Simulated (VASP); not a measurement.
# WSe2 in VASP: single point with PBEsol+D4

Aim: the single point of WSe2 with PBEsol+D4.

All numbers are computed with VASP 6.6.1; they aren't measurements. Logs are shortened: lines on timing, memory, paths and dates and some standing lists are left out, and cuts for length are marked.

**1. The cell of the first run**

The cell holds a slab with vacuum, 3 atoms: a = 3.250 Å, b = 3.250 Å, c = 27.723 Å, α = 90.00°, β = 90.00°, γ = 120.00°.

**2. Single point, PBEsol+D4**

File INCAR:

```
  PREC = Accurate
  ENCUT = 400
  EDIFF = 1E-6
  ISMEAR = 0
  SIGMA = 0.04
  LREAL = F
  LASPH = T
  NELM = 120
  ALGO = Normal
  ISIF = 2
  LWAVE = F
  LCHARG = T
  LDIPOL = T
  IDIPOL = 3
  DIPOL = 0.5 0.5 0.648
  GGA = PS
  IVDW = 13
  LELF = T
  LVHAR = T
  LVACPOTAV = T
  NBANDS = 20
  GGA_COMPAT = F
  NELMDL = -8
```

File KPOINTS:

```
Automatic mesh
0
Gamma
  18 18 1
```

File POSCAR:

```
WSe2
1.0
    3.2499138254      0.0000000000      0.0000000000
   -1.6249569127      2.8145079329      0.0000000000
    0.0000000000      0.0000000000     27.7228605917
Se W
2 1
Direct
    0.3333333333      0.6666666667      0.5857593861
    0.3333333333      0.6666666667      0.7099040279
    0.6666666667      0.3333333333      0.6493676623
```

Potentials or basis: VASP PAW PBE potentials, release 64 (Se, W_sv).

Run with:

```sh
$ cat potpaw_PBE.64/Se/POTCAR potpaw_PBE.64/W_sv/POTCAR > POTCAR
$ mpirun -np 1 vasp_std > vasp.out
```

OUTCAR:

```text
PREC = Accurate
   ENCUT = 400
   EDIFF = 1E-6
   ISMEAR = 0
   LREAL = F
   LASPH = T
   NELM = 120
   ISIF = 2
   GGA = PS
   IVDW = 13
   NELMDL = -8

 ion  position               nearest neighbor table
   1  0.333  0.667  0.586-   3 2.57   3 2.57   3 2.57
   2  0.333  0.667  0.710-   3 2.52   3 2.52   3 2.52
   3  0.667  0.333  0.649-   2 2.52   2 2.52   2 2.52   1 2.57   1 2.57   1 2.57

  LATTYP: Found a hexagonal cell.
 ALAT       =     3.2499138254
 C/A-ratio  =     8.5303371354

  Lattice vectors:

 A1 = (   3.2499138254,   0.0000000000,   0.0000000000)
 A2 = (  -1.6249569127,   2.8145079329,   0.0000000000)
 A3 = (   0.0000000000,   0.0000000000,  27.7228605917)

Analysis of symmetry for initial positions (statically):
=====================================================================
 Subroutine PRICEL returns:
 Original cell was already a primitive cell.

 Routine SETGRP: Setting up the symmetry group for a
 hexagonal supercell.

 Subroutine GETGRP returns: Found  6 space group operations
 (whereof  6 operations were pure point group operations)
 out of a pool of 24 trial point group operations.

The static configuration has the point symmetry C_3v.

Analysis of symmetry for dynamics (positions and initial velocities):
=====================================================================
 Subroutine PRICEL returns:
 Original cell was already a primitive cell.

 Routine SETGRP: Setting up the symmetry group for a
 hexagonal supercell.

 Subroutine GETGRP returns: Found  6 space group operations
 (whereof  6 operations were pure point group operations)
 out of a pool of 24 trial point group operations.

The dynamic configuration has the point symmetry C_3v.

 Subroutine INISYM returns: Found  6 space group operations
 (whereof  6 operations are pure point group operations),
 and found     1 'primitive' translations

----------------------------------------------------------------------------------------

                                     Primitive cell

  volume of cell :     253.5785

  direct lattice vectors                    reciprocal lattice vectors
     3.249913825  0.000000000  0.000000000     0.307700466  0.177650947  0.000000000
    -1.624956913  2.814507933  0.000000000     0.000000000  0.355301894  0.000000000
     0.000000000  0.000000000 27.722860592     0.000000000  0.000000000  0.036071314

  length of vectors
     3.249913825  3.249913825 27.722860592     0.355301894  0.355301894  0.036071314

[... 87 lines left out ...]
   NFREE  =      0    steps in history (QN), initial steepest desc. (CG)
   ISIF   =      2    stress and relaxation
   ISYM   =      2    0-nonsym 1-usesym 2-fastsym
   POTIM  = 0.5000    time-step for ionic-motion
   TEBEG  =    0.0;   TEEND  =   0.0 temperature during run
   PSTRESS=    0.0 pullay stress
   NELECT =      26.0000    total number of electrons
   NUPDOWN=      -1.0000    fix difference up-down
   EMIN   =  10.00;   EMAX   =-10.00  energy-range for DOS
   EFERMI =   0.00;   METHOD = LEGACY
   ISMEAR =     0;   SIGMA  =   0.04  broadening in eV -4-tet -1-fermi 0-gaus
   EFERMI_NEDOS =   21; number of points for ismear=-14 and -15
   IALGO  =     38    algorithm
   IMIX   =      4    mixing-type and parameters
     AMIX     =   0.40;   BMIX     =  1.00
     AMIX_MAG =   1.60;   BMIX_MAG =  1.00
  volume/ion in A,a.u.               =      84.53       570.41
  Fermi-wavevector in a.u.,A,eV,Ry     =   0.766235  1.447974  7.988193  0.587116
  Thomas-Fermi vector in A             =   1.866529
   LORBIT       =      0    0 simple, 1 ext, 2 COOP (PROOUT), +10 PAW based schemes
   GGA     = PS    functional components
   LHFCALC =     F    Hartree Fock is set to
   AEXX    =    0.0000 exact exchange contribution
   IVDW    =    13    specifies the selected vdW correction
   LEPSILON=     F    determine dielectric tensor
   LRPA    =     F    only Hartree local field effects (RPA)
 non-spin polarized calculation
 Gauss-broadening in eV      SIGMA  =   0.04
  energy-cutoff  :      400.00
  volume of cell :      253.58
 maximum number of plane-waves:      4637
 NGX is ok and might be reduce to    24
   NGX = 11   NGY = 11   NGZ = 91

 dipolmoment           0.000000      0.000000     -0.000929 electrons x Angstroem

 number of electron      26.0000001 magnetization

 dipolmoment           0.000000      0.000000      0.003131 electrons x Angstroem

 Free energy of the ion-electron system (eV)
  ---------------------------------------------------
  ext. energy  EPLUGINS =         0.00000000
  ---------------------------------------------------
  free energy    TOTEN  =       -23.18159795 eV

  energy without entropy =      -23.18159795  energy(sigma->0) =      -23.18159795

 E-fermi :  -2.0764     XC(G=0):  -2.9734

 val. band max:       -2.4502946301   @ k =   0.3333   0.3333   0.0000
 cond. band min:      -0.9501463883   @ k =   0.1667   0.1667   0.0000
 fundamental gap:      1.5001482418
 Fermi energy:        -2.0764407810

 k-point     1 :       0.0000    0.0000    0.0000
  band No.  band energies     occupation
      1     -76.4257      2.00000
      2     -40.6900      2.00000
      3     -40.5075      2.00000
      4     -40.5075      2.00000
      5     -17.2973      2.00000
      6     -16.1247      2.00000
[... 541 lines left out ...]
     19       4.8915      0.00000
     20       5.2672      0.00000

 [... further k-points ...]

------------------------ aborting loop because EDIFF is reached ----------------------------------------

  DFT-D4 for vdW energy calculation

  Edisp (eV):   -0.57928

  FORCE on cell =-STRESS in cart. coord.  units (eV):
  Direction    XX          YY          ZZ          XY          YZ          ZX
  --------------------------------------------------------------------------------------
  -------------------------------------------------------------------------------------
  Total      -0.73749    -0.73749    -2.28716     0.00000     0.00000     0.00000
  in kB      -4.65966    -4.65966   -14.45088     0.00000     0.00000     0.00000
  external pressure =       -7.92 kB  Pullay stress =        0.00 kB

 VOLUME and BASIS-vectors are now :
 -----------------------------------------------------------------------------
  energy-cutoff  :      400.00
  volume of cell :      253.58
      direct lattice vectors                 reciprocal lattice vectors
     3.249913825  0.000000000  0.000000000     0.307700466  0.177650947  0.000000000
    -1.624956913  2.814507933  0.000000000     0.000000000  0.355301894  0.000000000
     0.000000000  0.000000000 27.722860592     0.000000000  0.000000000  0.036071314

 POSITION                                       TOTAL-FORCE (eV/Angst)
 -----------------------------------------------------------------------------------
     -0.00000      1.87634     16.23893         0.000000      0.000000      1.227864
     -0.00000      1.87634     19.68057        -0.000000     -0.000000     -0.061020
      1.62496      0.93817     18.00233        -0.000000      0.000000     -1.166844
 -----------------------------------------------------------------------------------
    total drift:                               -0.000000      0.000000     -0.000117

  FREE ENERGIE OF THE ION-ELECTRON SYSTEM (eV)
  ---------------------------------------------------
  free  energy   TOTEN  =       -23.7608732307 eV

  energy  without entropy=      -23.7608732307  energy(sigma->0) =      -23.76087323

 vacuum level on the upper side and lower side of the slab         2.648         2.586
```

stdout:

```text
POSCAR found type information on POSCAR SeW
 POSCAR found :  2 types and       3 ions
 scaLAPACK will be used
 -----------------------------------------------------------------------------
|                                                                             |
[... 23 lines left out ...]
|     field-free region was found. Please increase the size of  your cell     |
|     in the dimension of the dipole correction to obtain accurate            |
|     workfunction values.                                                    |
|                                                                             |
 -----------------------------------------------------------------------------
```

It took 5 min on 1 thread of Intel Xeon 8481C, shared host; peak memory 0.39 GiB.

Results:

- Free energy: -23.7609 eV
- Largest force: 1.228 eV/Å
- Band gap on the k mesh: 1.50 eV (least direct gap 1.86 eV)
- Dispersion energy per atom: -0.193 eV

Forces in eV/Å, atoms in the order of the input:
```
Se   0.000  0.000  1.228
Se   0.000  0.000 -0.061
W    0.000  0.000 -1.167
```

Caveat: the PAW data sets were made with another functional, which shifts forces and pressure a little; spin-orbit coupling is left out, which moves the levels of the heavy elements.
